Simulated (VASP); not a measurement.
# AlNi2 (P-6m2) in VASP: single point with PBE

Aim: the single point of AlNi2 with PBE.

Program: VASP 6.6.1. These are calculated values, not measurements. Logs are shortened: lines on timing, memory, paths and dates and some standing lists are left out, and cuts for length are marked.

### Step 1. The cell of the first run

It takes space group P-6m2 (No. 187, hexagonal). The conventional cell has a = 2.573 Å, b = 2.573 Å, c = 12.459 Å, α = 90.00°, β = 90.00°, γ = 120.00°. Within 3.4 Å of Al (site symmetry 3m) lie 6 Ni at 2.55 Å and 6 Al at 2.57 Å. Ni (site symmetry 3m) has 3 Al at 2.55 Å and 9 Ni at 2.55 to 2.57 Å within 3.4 Å. Ni (site symmetry -6m2) has 6 Al at 2.55 Å and 6 Ni at 2.57 Å within 3.4 Å. Ni (site symmetry -6m2) has 12 Ni at 2.55 to 2.57 Å within 3.4 Å.

### Step 2. Single point, PBE, collinear spin, ferromagnetic start

The input, INCAR:

```
SYSTEM = AlNi2
ALGO = Normal ; EDIFF = 1E-6
ENCUT = 600 ; GGA = PE
GGA_COMPAT = .False. ; ISIF = 2
ISMEAR = 0 ; ISPIN = 2
LASPH = .True. ; LCHARG = .False.
LMAXMIX = 4 ; LORBIT = 11
LREAL = .False. ; LWAVE = .False.
MAGMOM = 0 0 2 2 2 2 ; NBANDS = 36
NELM = 200 ; PREC = Accurate
SIGMA = 0.1
```

The input, KPOINTS:

```
k-points
0
Gamma
  6 6 2
  0 0 0
```

The input, POSCAR:

```
AlNi2
1.0
    2.5730332300      0.0000000000      0.0000000000
   -1.2865166100      2.2283121400      0.0000000000
    0.0000000000      0.0000000000     12.4587361000
Al Ni
2 4
Direct
    0.6666666700      0.3333333300      0.8333333300
    0.6666666700      0.3333333300      0.1666666700
    0.3333333300      0.6666666700      0.6666666700
    0.3333333300      0.6666666700      0.0000000000
    0.3333333300      0.6666666700      0.3333333300
    0.6666666700      0.3333333300      0.5000000000
```

Potentials or basis: VASP PAW PBE potentials, release 64 (Al, Ni).

Command:

```
cat potpaw_PBE.64/Al/POTCAR potpaw_PBE.64/Ni/POTCAR > POTCAR
mpirun -np 1 vasp_std > vasp.out
```

OUTCAR:

```text
SYSTEM = AlNi2
   EDIFF = 1E-6
   ENCUT = 600
   GGA = PE
   ISIF = 2
   ISMEAR = 0
   ISPIN = 2
   LASPH = .True.
   LORBIT = 11
   LREAL = .False.
   NELM = 200
   PREC = Accurate

 ion  position               nearest neighbor table
   1  0.667  0.333  0.833-   3 2.55   3 2.55   3 2.55   4 2.55   4 2.55   4 2.55
   2  0.667  0.333  0.167-   5 2.55   5 2.55   5 2.55   4 2.55   4 2.55   4 2.55
   3  0.333  0.667  0.667-   1 2.55   1 2.55   1 2.55   6 2.55   6 2.55   6 2.55
   4  0.333  0.667  0.000-   1 2.55   2 2.55   1 2.55   2 2.55   1 2.55   2 2.55
   5  0.333  0.667  0.333-   2 2.55   2 2.55   2 2.55   6 2.55   6 2.55   6 2.55
   6  0.667  0.333  0.500-   3 2.55   5 2.55   3 2.55   5 2.55   3 2.55   5 2.55

  LATTYP: Found a hexagonal cell.
 ALAT       =     2.5730332300
 C/A-ratio  =     4.8420424403

  Lattice vectors:

 A1 = (   2.5730332300,   0.0000000000,   0.0000000000)
 A2 = (  -1.2865166100,   2.2283121400,   0.0000000000)
 A3 = (   0.0000000000,   0.0000000000,  12.4587361000)

Analysis of symmetry for initial positions (statically):
=====================================================================
 Subroutine PRICEL returns:
 Original cell was already a primitive cell.

 Routine SETGRP: Setting up the symmetry group for a
 hexagonal supercell.

 Subroutine GETGRP returns: Found 12 space group operations
 (whereof 12 operations were pure point group operations)
 out of a pool of 24 trial point group operations.

The static configuration has the point symmetry D_3h.

Analysis of symmetry for dynamics (positions and initial velocities):
=====================================================================
 Subroutine PRICEL returns:
 Original cell was already a primitive cell.

 Routine SETGRP: Setting up the symmetry group for a
 hexagonal supercell.

 Subroutine GETGRP returns: Found 12 space group operations
 (whereof 12 operations were pure point group operations)
 out of a pool of 24 trial point group operations.

The dynamic configuration has the point symmetry D_3h.

Analysis of structural, dynamic, and magnetic symmetry:
=====================================================================
 Subroutine PRICEL returns:
 Original cell was already a primitive cell.

 Routine SETGRP: Setting up the symmetry group for a
 hexagonal supercell.

 Subroutine GETGRP returns: Found 12 space group operations
 (whereof 12 operations were pure point group operations)
 out of a pool of 24 trial point group operations.

The overall configuration has the point symmetry D_3h.

 Subroutine INISYM returns: Found 12 space group operations
 (whereof 12 operations are pure point group operations),
 and found     1 'primitive' translations

----------------------------------------------------------------------------------------

                                     Primitive cell

  volume of cell :      71.4324

  direct lattice vectors                    reciprocal lattice vectors
     2.573033230  0.000000000  0.000000000     0.388646360  0.224385080  0.000000000
    -1.286516610  2.228312140  0.000000000     0.000000000  0.448770162  0.000000000
     0.000000000  0.000000000 12.458736100     0.000000000  0.000000000  0.080264964

  length of vectors
     2.573033230  2.573033226 12.458736100     0.448770161  0.448770162  0.080264964

  position of ions in fractional coordinates (direct lattice)
     0.666666670  0.333333330  0.833333330
     0.666666670  0.333333330  0.166666670
     0.333333330  0.666666670  0.666666670
     0.333333330  0.666666670  0.000000000
     0.333333330  0.666666670  0.333333330
     0.666666670  0.333333330  0.500000000

  ion indices of the primitive-cell ions
   primitive index   ion index
                 1           1
                 2           2
                 3           3
                 4           4
                 5           5
                 6           6

----------------------------------------------------------------------------------------

 KPOINTS: k-points

Automatic generation of k-mesh.
 Grid dimensions read from file:
 generate k-points for:    6    6    2

 Generating k-lattice:

  Cartesian coordinates                     Fractional coordinates (reciprocal lattice)
     0.064774393  0.037397513  0.000000000     0.166666667  0.000000000  0.000000000
     0.000000000  0.074795027  0.000000000     0.000000000  0.166666667  0.000000000
     0.000000000  0.000000000  0.040132482     0.000000000  0.000000000  0.500000000

  Length of vectors
     0.074795027  0.074795027  0.040132482

  Shift w.r.t. Gamma in fractional coordinates (k-lattice)
     0.000000000  0.000000000  0.000000000

 Subroutine IBZKPT returns following result:
 ===========================================

 Found     14 irreducible k-points:

 Following reciprocal coordinates:
            Coordinates               Weight
  0.000000  0.000000  0.000000      1.000000
  0.166667  0.000000  0.000000      6.000000
  0.333333  0.000000  0.000000      6.000000
  0.500000  0.000000  0.000000      3.000000
  0.166667  0.166667  0.000000      6.000000
  0.333333  0.166667  0.000000     12.000000
  0.333333  0.333333  0.000000      2.000000
  0.000000  0.000000  0.500000      1.000000
  0.166667  0.000000  0.500000      6.000000
  0.333333  0.000000  0.500000      6.000000
  0.500000  0.000000  0.500000      3.000000
  0.166667  0.166667  0.500000      6.000000
  0.333333  0.166667  0.500000     12.000000
  0.333333  0.333333  0.500000      2.000000
   k-points           NKPTS =     14   k-points in BZ     NKDIM =     14   number of bands    NBANDS=     36
   number of dos      NEDOS =    301   number of ions     NIONS =      6
   total plane-waves  NPLWV =  57600
   dimension x,y,z NGX =    24 NGY =   24 NGZ =  100
   dimension x,y,z NGXF=    48 NGYF=   48 NGZF=  200
   ions per type =               2   4
   NGX,Y,Z   is equivalent  to a cutoff of  15.51, 15.51, 13.34 a.u.
   NGXF,Y,Z  is equivalent  to a cutoff of  31.01, 31.01, 26.69 a.u.
 SYSTEM =  AlNi2
   PREC   = accura    normal or accurate (medium, high low for compatibility)
   ISTART =      0    job   : 0-new  1-cont  2-samecut
   ICHARG =      2    charge: 1-file 2-atom 10-const
   ISPIN  =      2    spin polarized calculation?
   LNONCOLLINEAR =      F non collinear calculations
   LSORBIT =      F    spin-orbit coupling
   LASPH  =      T    aspherical Exc in radial PAW
   ENCUT  =  600.0 eV  44.10 Ry    6.64 a.u.   5.14  5.14 24.88*2*pi/ulx,y,z
   NELM   =    200;   NELMIN=  2; NELMDL= -5     # of ELM steps
   EDIFF  = 0.1E-05   stopping-criterion for ELM
   LREAL  =      F    real-space projection
   EDIFFG = 0.1E-04   stopping-criterion for IOM
   NSW    =      0    number of steps for IOM
   IBRION =     -1    ionic relax: 0-MD 1-quasi-New 2-CG
   NFREE  =      0    steps in history (QN), initial steepest desc. (CG)
   ISIF   =      2    stress and relaxation
   ISYM   =      2    0-nonsym 1-usesym 2-fastsym
   POTIM  = 0.5000    time-step for ionic-motion
   TEBEG  =    0.0;   TEEND  =   0.0 temperature during run
   PSTRESS=    0.0 pullay stress
   NELECT =      46.0000    total number of electrons
   NUPDOWN=      -1.0000    fix difference up-down
   EMIN   =  10.00;   EMAX   =-10.00  energy-range for DOS
   EFERMI =   0.00;   METHOD = LEGACY
   ISMEAR =     0;   SIGMA  =   0.10  broadening in eV -4-tet -1-fermi 0-gaus
   EFERMI_NEDOS =   21; number of points for ismear=-14 and -15
   IALGO  =     38    algorithm
   IMIX   =      4    mixing-type and parameters
     AMIX     =   0.40;   BMIX     =  1.00
     AMIX_MAG =   1.60;   BMIX_MAG =  1.00
  volume/ion in A,a.u.               =      11.91        80.34
  Fermi-wavevector in a.u.,A,eV,Ry     =   1.413716  2.671537 27.192524  1.998594
  Thomas-Fermi vector in A             =   2.535333
   LORBIT       =     11    0 simple, 1 ext, 2 COOP (PROOUT), +10 PAW based schemes
   GGA     = PE    functional components
   LHFCALC =     F    Hartree Fock is set to
   AEXX    =    0.0000 exact exchange contribution
   IVDW    =     0    specifies the selected vdW correction
   LEPSILON=     F    determine dielectric tensor
   LRPA    =     F    only Hartree local field effects (RPA)
 spin polarized calculation
 Gauss-broadening in eV      SIGMA  =   0.10
  energy-cutoff  :      600.00
  volume of cell :       71.43
 maximum number of plane-waves:      2404
 NGX is ok and might be reduce to    24
   NGX = 11   NGY = 11   NGZ = 49

 number of electron      46.0000006 magnetization       1.0329314

 Free energy of the ion-electron system (eV)
  ---------------------------------------------------
  ext. energy  EPLUGINS =         0.00000000
  ---------------------------------------------------
  free energy    TOTEN  =       -30.57214340 eV

  energy without entropy =      -30.52888920  energy(sigma->0) =      -30.55051630

 E-fermi :   9.2873     XC(G=0): -12.2945

 val. band max:        9.2784216703   @ k =   0.5000   0.0000   0.5000
 cond. band min:       9.2989636210   @ k =   0.5000   0.0000   0.5000
 fundamental gap:      0.0205419507
 Fermi energy:         9.2873006129

 spin component 1

 k-point     1 :       0.0000    0.0000    0.0000
  band No.  band energies     occupation
      1      -1.8131      1.00000
      2      -1.1790      1.00000
      3       1.3049      1.00000
      4       3.2019      1.00000
      5       3.2025      1.00000
      6       5.1708      1.00000
[... 27 lines left out ...]
     34      24.5915      0.00000
     35      24.5915      0.00000

 k-point     2 :       0.1667    0.0000    0.0000
  band No.  band energies     occupation
      1      -0.9928      1.00000
      2      -0.3953      1.00000
      3       2.1712      1.00000
      4       3.9345      1.00000
      5       3.9346      1.00000
      6       5.6778      1.00000
[... 27 lines left out ...]
     34      23.5700      0.00000
     35      23.7295      0.00000
[... 416 lines left out ...]
     34      17.9116      0.00000
     35      18.8066      0.00000

 k-point    14 :       0.3333    0.3333    0.5000
  band No.  band energies     occupation
      1       5.8258      1.00000
      2       5.8795      1.00000
      3       5.9807      1.00000
      4       6.2095      1.00000
      5       6.2141      1.00000
      6       6.2812      1.00000
[... 27 lines left out ...]
     34      17.1572      0.00000
     35      17.2174      0.00000
 Fermi energy:         9.2873006129

 spin component 2

 k-point     1 :       0.0000    0.0000    0.0000
  band No.  band energies     occupation
      1      -1.8152      1.00000
      2      -1.1839      1.00000
      3       1.2872      1.00000
      4       3.1940      1.00000
      5       3.2014      1.00000
      6       5.3464      1.00000
[... 27 lines left out ...]
     34      24.6031      0.00000
     35      24.6031      0.00000

 k-point     2 :       0.1667    0.0000    0.0000
  band No.  band energies     occupation
      1      -0.9944      1.00000
      2      -0.3994      1.00000
      3       2.1545      1.00000
      4       3.9304      1.00000
      5       3.9370      1.00000
      6       5.8800      1.00000
[... 27 lines left out ...]
     34      23.5729      0.00000
     35      23.7344      0.00000
[... 416 lines left out ...]
     34      17.9618      0.00000
     35      18.8479      0.00000

 k-point    14 :       0.3333    0.3333    0.5000
  band No.  band energies     occupation
      1       5.8814      1.00000
      2       5.9339      1.00000
      3       6.0799      1.00000
      4       6.2982      1.00000
      5       6.3473      1.00000
      6       6.4032      1.00000
[... 27 lines left out ...]
     34      17.2076      0.00000
     35      17.2843      0.00000
 [bands above 35 left out]

------------------------ aborting loop because EDIFF is reached ----------------------------------------

  FORCE on cell =-STRESS in cart. coord.  units (eV):
  Direction    XX          YY          ZZ          XY          YZ          ZX
  --------------------------------------------------------------------------------------
  -------------------------------------------------------------------------------------
  Total        3.3898303      3.3898303     -5.7817552      0.0000000     -0.0000000      0.0000000
  in kB       76.0314257     76.0314256   -129.6805588      0.0000002     -0.0000000      0.0000000
  external PRESSURE =       7.4607642 kB  Pullay stress =       0.0000000 kB

 VOLUME and BASIS-vectors are now :
 -----------------------------------------------------------------------------
  energy-cutoff  :      600.00
  volume of cell :       71.43
      direct lattice vectors                 reciprocal lattice vectors
     2.573033230  0.000000000  0.000000000     0.388646360  0.224385080  0.000000000
    -1.286516610  2.228312140  0.000000000     0.000000000  0.448770162  0.000000000
     0.000000000  0.000000000 12.458736100     0.000000000  0.000000000  0.080264964

 POSITION                                       TOTAL-FORCE (eV/Angst)
 -----------------------------------------------------------------------------------
      1.28652      0.74277     10.38228        -0.000000      0.000000     -0.047300
      1.28652      0.74277      2.07646        -0.000000      0.000000      0.047300
     -0.00000      1.48554      8.30582         0.000000     -0.000000      0.247693
     -0.00000      1.48554      0.00000         0.000000      0.000000     -0.000000
     -0.00000      1.48554      4.15291         0.000000     -0.000000     -0.247693
      1.28652      0.74277      6.22937        -0.000000      0.000000     -0.000000
 -----------------------------------------------------------------------------------
    total drift:                                0.000002     -0.000001      0.000000

  FREE ENERGIE OF THE ION-ELECTRON SYSTEM (eV)
  ---------------------------------------------------
  free  energy   TOTEN  =       -30.5721434025 eV

  energy  without entropy=      -30.5288891989  energy(sigma->0) =      -30.55051630

 total charge

# of ion       s       p       d       tot
------------------------------------------
    1        0.413   0.438   0.000   0.851
    2        0.413   0.438   0.000   0.851
    3        0.460   0.461   8.351   9.271
    4        0.458   0.502   8.412   9.372
    5        0.460   0.461   8.351   9.271
    6        0.459   0.422   8.287   9.168
--------------------------------------------------
tot          2.664   2.721  33.401  38.785

 magnetization (x)

# of ion       s       p       d       tot
------------------------------------------
    1        0.001  -0.001   0.000   0.000
    2        0.001  -0.001   0.000   0.000
    3       -0.004  -0.011   0.292   0.278
    4        0.000  -0.001   0.015   0.013
    5       -0.004  -0.011   0.292   0.278
    6       -0.004  -0.014   0.520   0.502
--------------------------------------------------
tot         -0.009  -0.038   1.119   1.072
```

It took 5.4 min on 1 thread of Intel Xeon (Emerald Rapids), shared host; peak memory 0.3 GiB.

Results:

| Quantity | Value |
| --- | --- |
| Free energy | -30.5721 eV |
| Pressure | 0.7 GPa |
| Largest force | 0.248 eV/Å |
| Net moment | 1.03 μB per cell |
| Site moments | Al +0.00; Ni +0.28, +0.01, +0.50 (each value once) μB |
| Valence electrons inside the program's atomic spheres | Al 0.85; Ni 9.27, 9.37, 9.17 (each value once) |

Forces in eV/Å, atoms in the order of the input:
```
Al   0.000  0.000 -0.047
Al   0.000  0.000  0.047
Ni   0.000  0.000  0.248
Ni   0.000  0.000  0.000
Ni   0.000  0.000 -0.248
Ni   0.000  0.000  0.000
```

Stress tensor (GPa, compression positive):
```
  7.60   0.00   0.00
  0.00   7.60   0.00
  0.00   0.00 -12.97
```

Caveat: the k points lie up to 0.47 Å⁻¹ apart.
